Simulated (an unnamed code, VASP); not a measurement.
## CaO in VASP and in the unnamed code

The input POSCAR:

```
CaO
1.0
    0.0000000000      2.3208250000      2.3208250000
    2.3208250000      0.0000000000      2.3208250000
    2.3208250000      2.3208250000      0.0000000000
Ca O
1 1
Direct
    0.0000000000      0.0000000000      0.0000000000
    0.5250000000      0.5000000000      0.4850000000
```

The input INCAR.step1:

```
  PREC = Accurate
  ENCUT = 520
  EDIFF = 1E-5
  ISMEAR = 0
  SIGMA = 0.01
  LREAL = F
  LASPH = T
  NELM = 120
  ALGO = Normal
  ISIF = 2
  LWAVE = T
  LCHARG = F
  NBANDS = 15
  GGA = PE
  GGA_COMPAT = F
```

The input INCAR.step2:

```
  PREC = Accurate
  ENCUT = 520
  EDIFF = 1E-6
  ISMEAR = 0
  SIGMA = 0.01
  LREAL = F
  LASPH = T
  NELM = 120
  ALGO = Normal
  ISIF = 2
  LWAVE = F
  LCHARG = F
  GGA = PE
  LHFCALC = T
  AEXX = 1.0
  ALDAC = 0.0
  AGGAC = 0.0
  PRECFOCK = Normal
  NBANDS = 15
  ISTART = 1
  GGA_COMPAT = F
```

The input KPOINTS:

```
Automatic mesh
0
Gamma
  2 2 2
```

Input for the unnamed code:

```yaml
crystal:
  lattice:
    - [0.0, 2.320825, 2.320825]
    - [2.320825, 0.0, 2.320825]
    - [2.320825, 2.320825, 0.0]
  atoms:
    - { symbol: Ca, position: [0, 0, 0] }
    - { symbol: O, position: [0.525, 0.5, 0.485] }
basis:
  precision: f64
  xc_grid: 2
kpoints:
  mp_grid: { grid: [2, 2, 2], shift: [0, 0, 0] }
hamiltonian:
  xc: hf
  dispersion: none
  pseudopotentials: { kind: all_electron, nuclear_model: gaussian }
magnetization:
  spin_polarized: false
scf:
  lower_state_search: "off"
  max_iter: 200
  occupations: { method: fixed }
  convergence: { dr2_threshold: "1e-10 eV" }
  exx: { energy_threshold: "3e-8 eV" }
output:
  forces: true
  stress: true
  eigenvalues: true
```

Alike in both runs: task single point; functional HF; k mesh 2 × 2 × 2; no spin polarisation.

```csv
,VASP,unnamed code
version,VASP 6.6.1,unnamed-code-dev
potentials or method,"VASP PAW PBE potentials, release 64 (Ca_sv, O), cutoff 520 eV",all-electron datasets in plane waves (scalar-relativistic
occupations,"gaussian, width 0.01 eV",fixed
```

VASP gave:

| Quantity | Value |
| --- | --- |
| gap on the k mesh at the Fermi level (eV) | 14.65 |
| rms of the force components (eV/Å) | 0.167 |

Question: Estimate the unnamed code's values.

Answer: gap on the k mesh at the Fermi level (eV): 14.20; rms of the force components (eV/Å): 0.167.

VASP's potentials were made for PBE, not for HF. Atom by atom the forces differ by 0.000 eV/Å (rms over components). The unnamed code ran all-electron here, and VASP with PAW potentials.

The k mesh is coarse, so the values compare programs but aren't converged.
